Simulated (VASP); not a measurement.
# Mn3Si (Fm-3m) in VASP: single point with PBEsol

Aim: the single point of Mn3Si with PBEsol.

Everything below comes from runs of VASP 6.6.1. Logs are shortened: lines on timing, memory, paths and dates and some standing lists are left out, and cuts for length are marked.

### 1 The cell of the first run

Symmetry: Fm-3m, No. 225, cubic system. The conventional cell has a = 5.565 Å, b = 5.565 Å, c = 5.565 Å, α = 90.00°, β = 90.00°, γ = 90.00°. Mn (site symmetry -43m) has 10 Mn at 2.41 to 2.78 Å and 4 Si at 2.41 Å within 3.2 Å. Within 3.2 Å of Mn (site symmetry m-3m) lie 8 Mn at 2.41 Å and 6 Si at 2.78 Å. Within 3.2 Å of Si (site symmetry m-3m) lie 14 Mn at 2.41 to 2.78 Å.

### 2 Single point, PBEsol, collinear spin, ferrimagnetic start

File INCAR:

```
SYSTEM = Mn3Si
ALGO = Normal ; EDIFF = 1E-6
ENCUT = 520 ; GGA = PS
ISIF = 2 ; ISMEAR = 0
ISPIN = 2 ; LASPH = .True.
LCHARG = .True. ; LELF = .True.
LMAXMIX = 4 ; LORBIT = 11
LREAL = .False. ; LVHAR = .True.
LWAVE = .False. ; MAGMOM = -0.63 -0.63 2.35 0
NBANDS = 34 ; NELM = 150
PREC = Accurate ; SIGMA = 0.1
```

File KPOINTS:

```
k-points
0
Gamma
  14 14 14
  0 0 0
```

File POSCAR:

```
Mn3Si
1.0
    0.0000000000      2.7823776158      2.7823776158
    2.7823776158      0.0000000000      2.7823776158
    2.7823776158      2.7823776158      0.0000000000
Mn Si
3 1
Direct
    0.7500000000      0.7500000000      0.7500000000
    0.2500000000      0.2500000000      0.2500000000
    0.5000000000      0.5000000000      0.5000000000
    0.0000000000      0.0000000000      0.0000000000
```

Potentials or basis: VASP PAW PBE potentials, release 64 (Mn_pv, Si).

Command:

```
$ cat potpaw_PBE.64/Mn_pv/POTCAR potpaw_PBE.64/Si/POTCAR > POTCAR
$ mpirun -np 1 vasp_std > vasp.out
```

OUTCAR:

```text
SYSTEM = Mn3Si
   EDIFF = 1E-6
   ENCUT = 520
   GGA = PS
   ISIF = 2
   ISMEAR = 0
   ISPIN = 2
   LASPH = .True.
   LORBIT = 11
   LREAL = .False.
   NELM = 150
   PREC = Accurate

 ion  position               nearest neighbor table
   1  0.750  0.750  0.750-   3 2.41   4 2.41   3 2.41   3 2.41   3 2.41   4 2.41   4 2.41   4 2.41
                             2 2.78   2 2.78   2 2.78   2 2.78   2 2.78   2 2.78
   2  0.250  0.250  0.250-   3 2.41   4 2.41   4 2.41   4 2.41   4 2.41   3 2.41   3 2.41   3 2.41
                             1 2.78   1 2.78   1 2.78   1 2.78   1 2.78   1 2.78
   3  0.500  0.500  0.500-   1 2.41   2 2.41   2 2.41   2 2.41   2 2.41   1 2.41   1 2.41   1 2.41
                             4 2.78   4 2.78   4 2.78   4 2.78   4 2.78   4 2.78
   4  0.000  0.000  0.000-   1 2.41   2 2.41   1 2.41   1 2.41   1 2.41   2 2.41   2 2.41   2 2.41
                             3 2.78   3 2.78   3 2.78   3 2.78   3 2.78   3 2.78

  LATTYP: Found a face centered cubic cell.
 ALAT       =     5.5647552316

  Lattice vectors:

 A1 = (   0.0000000000,   2.7823776158,   2.7823776158)
 A2 = (   2.7823776158,   0.0000000000,   2.7823776158)
 A3 = (   2.7823776158,   2.7823776158,   0.0000000000)

Analysis of symmetry for initial positions (statically):
=====================================================================
 Subroutine PRICEL returns:
 Original cell was already a primitive cell.

 Routine SETGRP: Setting up the symmetry group for a
 face centered cubic supercell.

 Subroutine GETGRP returns: Found 48 space group operations
 (whereof 48 operations were pure point group operations)
 out of a pool of 48 trial point group operations.

The static configuration has the point symmetry O_h .

Analysis of symmetry for dynamics (positions and initial velocities):
=====================================================================
 Subroutine PRICEL returns:
 Original cell was already a primitive cell.

 Routine SETGRP: Setting up the symmetry group for a
 face centered cubic supercell.

 Subroutine GETGRP returns: Found 48 space group operations
 (whereof 48 operations were pure point group operations)
 out of a pool of 48 trial point group operations.

The dynamic configuration has the point symmetry O_h .

Analysis of structural, dynamic, and magnetic symmetry:
=====================================================================
 Subroutine PRICEL returns:
 Original cell was already a primitive cell.

 Routine SETGRP: Setting up the symmetry group for a
 face centered cubic supercell.

[... 137 lines left out ...]
   LEPSILON=     F    determine dielectric tensor
   LRPA    =     F    only Hartree local field effects (RPA)
 spin polarized calculation
 Gauss-broadening in eV      SIGMA  =   0.10
  energy-cutoff  :      520.00
  volume of cell :       43.08
 maximum number of plane-waves:      1211
 NGX is ok and might be reduce to    30
   NGX = 15   NGY = 15   NGZ = 15

 number of electron      42.9999973 magnetization       1.0742730

 Free energy of the ion-electron system (eV)
  ---------------------------------------------------
  ext. energy  EPLUGINS =         0.00000000
  ---------------------------------------------------
  free energy    TOTEN  =       -36.36829582 eV

  energy without entropy =      -36.34868661  energy(sigma->0) =      -36.35849122

 E-fermi :  11.2364     XC(G=0): -13.7156

 val. band max:       11.2298160765   @ k =  -0.1429   0.2143   0.0714
 cond. band min:      11.2393144983   @ k =   0.2857   0.2143   0.0714
 fundamental gap:      0.0094984218
 Fermi energy:        11.2364466170

 spin component 1

 k-point     1 :       0.0000    0.0000    0.0000
  band No.  band energies     occupation
      1     -37.7865      1.00000
      2     -37.7865      1.00000
      3     -37.7865      1.00000
      4     -36.0934      1.00000
      5     -36.0934      1.00000
      6     -36.0934      1.00000
[... 853 lines left out ...]
     32      18.5572      0.00000
     33      20.5933      0.00000

 [... further k-points ...]

 spin component 2

 k-point     1 :       0.0000    0.0000    0.0000
  band No.  band energies     occupation
      1     -36.7021      1.00000
      2     -36.7021      1.00000
      3     -36.7021      1.00000
      4     -36.6218      1.00000
      5     -36.6218      1.00000
      6     -36.6218      1.00000
[... 853 lines left out ...]
     32      18.6320      0.00000
     33      20.7031      0.00000

 [... further k-points ...]

 [bands above 33 left out]

------------------------ aborting loop because EDIFF is reached ----------------------------------------

  FORCE on cell =-STRESS in cart. coord.  units (eV):
  Direction    XX          YY          ZZ          XY          YZ          ZX
  --------------------------------------------------------------------------------------
  -------------------------------------------------------------------------------------
  Total        0.0599722      0.0599722      0.0599722     -0.0000000      0.0000000     -0.0000000
  in kB        2.2303968      2.2303968      2.2303968     -0.0000000      0.0000000     -0.0000000
  external PRESSURE =       2.2303968 kB  Pullay stress =       0.0000000 kB

 VOLUME and BASIS-vectors are now :
 -----------------------------------------------------------------------------
  energy-cutoff  :      520.00
  volume of cell :       43.08
      direct lattice vectors                 reciprocal lattice vectors
     0.000000000  2.782377616  2.782377616    -0.179702423  0.179702423  0.179702423
     2.782377616  0.000000000  2.782377616     0.179702423 -0.179702423  0.179702423
     2.782377616  2.782377616  0.000000000     0.179702423  0.179702423 -0.179702423

 POSITION                                       TOTAL-FORCE (eV/Angst)
 -----------------------------------------------------------------------------------
      4.17357      4.17357      4.17357        -0.000000      0.000000     -0.000000
      1.39119      1.39119      1.39119        -0.000000     -0.000000      0.000000
      2.78238      2.78238      2.78238         0.000000     -0.000000      0.000000
      0.00000      0.00000      0.00000         0.000000     -0.000000      0.000000
 -----------------------------------------------------------------------------------
    total drift:                                0.000000     -0.000000      0.000000

  FREE ENERGIE OF THE ION-ELECTRON SYSTEM (eV)
  ---------------------------------------------------
  free  energy   TOTEN  =       -36.3682958240 eV

  energy  without entropy=      -36.3486866084  energy(sigma->0) =      -36.35849122

 total charge

# of ion       s       p       d       tot
------------------------------------------
    1        0.365   6.407   5.302  12.073
    2        0.365   6.407   5.302  12.073
    3        0.405   6.407   5.144  11.956
    4        0.727   0.939   0.000   1.666
--------------------------------------------------
tot          1.862  20.159  15.747  37.768

 magnetization (x)

# of ion       s       p       d       tot
------------------------------------------
    1       -0.006  -0.014  -0.595  -0.615
    2       -0.006  -0.014  -0.595  -0.615
    3        0.020   0.023   2.196   2.239
    4        0.020   0.016   0.000   0.036
--------------------------------------------------
tot          0.029   0.011   1.005   1.045
```

OSZICAR:

```text
N       E                     dE             d eps       ncg     rms          rms(c)
DAV:   1     0.487716975614E+03    0.48772E+03   -0.23271E+04 14368   0.164E+03
DAV:   2    -0.133408372252E+02   -0.50106E+03   -0.47628E+03 14170   0.475E+02
DAV:   3    -0.416177790740E+02   -0.28277E+02   -0.27320E+02 15372   0.128E+02
[... 13 lines left out ...]
DAV:  17    -0.363682872376E+02   -0.24103E-03   -0.95668E-04 15084   0.246E-01    0.664E-02
DAV:  18    -0.363682915273E+02   -0.42897E-05   -0.19216E-04 17024   0.856E-02    0.365E-02
DAV:  19    -0.363682944799E+02   -0.29526E-05   -0.49095E-05 13864   0.620E-02    0.175E-02
DAV:  20    -0.363682957784E+02   -0.12985E-05   -0.18115E-06  8076   0.119E-02    0.613E-03
DAV:  21    -0.363682958240E+02   -0.45564E-07   -0.20280E-07  7172   0.276E-03
   1 F= -.36368296E+02 E0= -.36358491E+02  d E =-.196092E-01  mag=     1.0739
```

stdout:

```text
POSCAR found type information on POSCAR MnSi
 POSCAR found :  2 types and       4 ions
 scaLAPACK will be used
 -----------------------------------------------------------------------------
|                                                                             |
|                                                                             |
|     You enforced a specific xc type in the INCAR file but a different       |
|     I HOPE YOU KNOW WHAT YOU ARE DOING!                                     |
|                                                                             |
 -----------------------------------------------------------------------------

 LDA part: xc-table for (Slater+PW92), standard interpolation
 POSCAR, INCAR and KPOINTS ok, starting setup
 FFT: planning ... GRIDC
 FFT: planning ... GRID_SOFT
 FFT: planning ... GRID
 WAVECAR not read
 entering main loop
```

Run time: 12 min. Hardware: 1 thread of Intel Xeon 8259CL, shared host; peak memory 0.35 GiB.

What came out:

```yaml
Free_energy: -36.3683 eV
Pressure: 0.2 GPa
Net_moment: 1.07 μB per cell
Site_moments: Mn -0.61, +2.24 (each value once); Si +0.04 μB
Valence_electrons_inside_the_program's_atomic_spheres: Mn 12.07, 11.96 (each value once); Si 1.67
```

Caveat: the PAW data sets were made with another functional, which shifts forces and pressure a little.
